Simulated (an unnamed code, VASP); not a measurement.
# Re in VASP and in the unnamed code

POSCAR

```
Re
1.0
    2.7608000000      0.0000000000      0.0000000000
   -1.3804000000      2.3909229348      0.0000000000
    0.0000000000      0.0000000000      4.4582000000
Re
2
Direct
    0.6666666667      0.3333333333      0.7500000000
    0.3333333333      0.6666666667      0.2500000000
```

Contents of INCAR.step1:

```
SYSTEM = Re
PREC     = Accurate       ! precision mode
ENCUT    = 520            ! plane-wave cutoff, eV
EDIFF    = 1E-5           ! SCF threshold, eV
ISMEAR   = -1             ! smearing method
SIGMA    = 0.05           ! smearing width, eV
LREAL    = .False.        ! projectors in reciprocal space
LASPH    = .True.         ! aspherical terms in the spheres
NELM     = 60             ! most SCF steps
ALGO     = Normal         ! electronic algorithm
ISIF     = 2              ! what is computed and relaxed
LWAVE    = .True.         ! write WAVECAR
LCHARG   = .False.        ! write CHGCAR
GGA      = PE             ! functional
NBANDS   = 14             ! bands
```

File INCAR.step2:

```
SYSTEM = Re
PREC     = Accurate       ! precision mode
ENCUT    = 520            ! plane-wave cutoff, eV
EDIFF    = 1E-7           ! SCF threshold, eV
ISMEAR   = -1             ! smearing method
SIGMA    = 0.05           ! smearing width, eV
LREAL    = .False.        ! projectors in reciprocal space
LASPH    = .True.         ! aspherical terms in the spheres
NELM     = 60             ! most SCF steps
ALGO     = Normal         ! electronic algorithm
ISIF     = 2              ! what is computed and relaxed
LWAVE    = .False.        ! write WAVECAR
LCHARG   = .False.        ! write CHGCAR
GGA      = PS             ! functional
LHFCALC  = .True.         ! exact exchange
AEXX     = 0.25           ! exact-exchange fraction
HFSCREEN = 0.207          ! screening, 1/A
PRECFOCK = Normal       
ISTART   = 1            
NBANDS   = 14             ! bands
```

File KPOINTS:

```
Automatic mesh
0
Gamma
  6 6 3
  0 0 0
```

File input.yaml:

```yaml
crystal:
  lattice:
    - [2.7608, 0.0, 0.0]
    - [-1.3804, 2.3909229348, 0.0]
    - [0.0, 0.0, 4.4582]
  atoms:
    - { symbol: Re, position: [0.6666666667, 0.3333333333, 0.75] }
    - { symbol: Re, position: [0.3333333333, 0.6666666667, 0.25] }
hamiltonian:
  xc:
    exchange: hjs_pbesol
    correlation: pbesol
    exx: { coeff: 0.25, omega: 0.207 }
  pseudopotentials: { kind: paw }
kpoints:
  mp_grid: { grid: [6, 6, 3] }
  band_path:
    path:
      - [[0.0, 0.0, 0.0], [0.5, 0.0, 0.0], [0.3333333333, 0.3333333333, 0.0], [0.0, 0.0, 0.0], [0.0, 0.0, 0.5], [0.5, 0.0, 0.5], [0.3333333333, 0.3333333333, 0.5], [0.0, 0.0, 0.5]]
      - [[0.5, 0.0, 0.5], [0.5, 0.0, 0.0]]
      - [[0.3333333333, 0.3333333333, 0.0], [0.3333333333, 0.3333333333, 0.5]]
    npoints: 4
scf:
  occupations: { method: fermi_dirac, width: 0.05 }
  n_extra_bands: 6
output:
  forces: true
  stress: true
  eigenvalues: true
  fatbands: false
```

Alike in both runs: functional PBEsol-based screened hybrid with a share of 0.25 of exact exchange and HFSCREEN = 0.207; k mesh 6 × 6 × 3; occupations fermi-dirac, width 0.05 eV; no spin polarisation.

|  | VASP | unnamed code |
| --- | --- | --- |
| version | VASP 6.6.1 | unnamed code |
| potentials or method | VASP PAW PBE potentials, release 64 (Re) | unnamed-code PAW |
| plane-wave cutoff (eV) | 520 | 420 |
| valence electrons in the cell | 14 | 30 |
| task | single point | band structure |

VASP gave:

```
gap on the k mesh at the Fermi level (eV)                     : none
pressure (GPa)                                                : -15.1
traceless stress, the component that is largest in VASP (GPa) : -6.08
```

**Question.** Estimate the unnamed code's values.

**Answer.** gap on the k mesh at the Fermi level (eV): none; pressure (GPa): -11.3; traceless stress, the component that is largest in VASP (GPa): -5.97.

VASP's potentials were made for PBE, not for PBEsol-based screened hybrid. A gap of «none» marks a metal or a gap that the smearing closes. VASP's potentials hold 14 valence electrons a cell and the unnamed code's 30, so a difference there can come from the potentials and not from the codes.

The k mesh is coarse, so the values compare programs but aren't converged. Spin-orbit coupling is off throughout.

Run times:

|  | VASP | unnamed code |
| --- | --- | --- |
| wall time | not given | 231 s |
| run on | 1 core | 2 threads |
| processor | Intel Xeon Platinum 8259CL (Skylake/Cascade Lake) | Intel Xeon at 2.5 GHz (Skylake/Cascade Lake) |
| launch command | `mpirun -np 1 vasp_std > vasp.out` | `dft run input.yaml --threads 2 --pin off --max-ram 5632MiB --backend cpu --events-out ev --progress --plain --runs-dir out` |

Each run was timed once on a host shared with other jobs, which can slow it. A time includes anything else that the run computed. The unnamed code was a development build. These times show the scale of the cost.
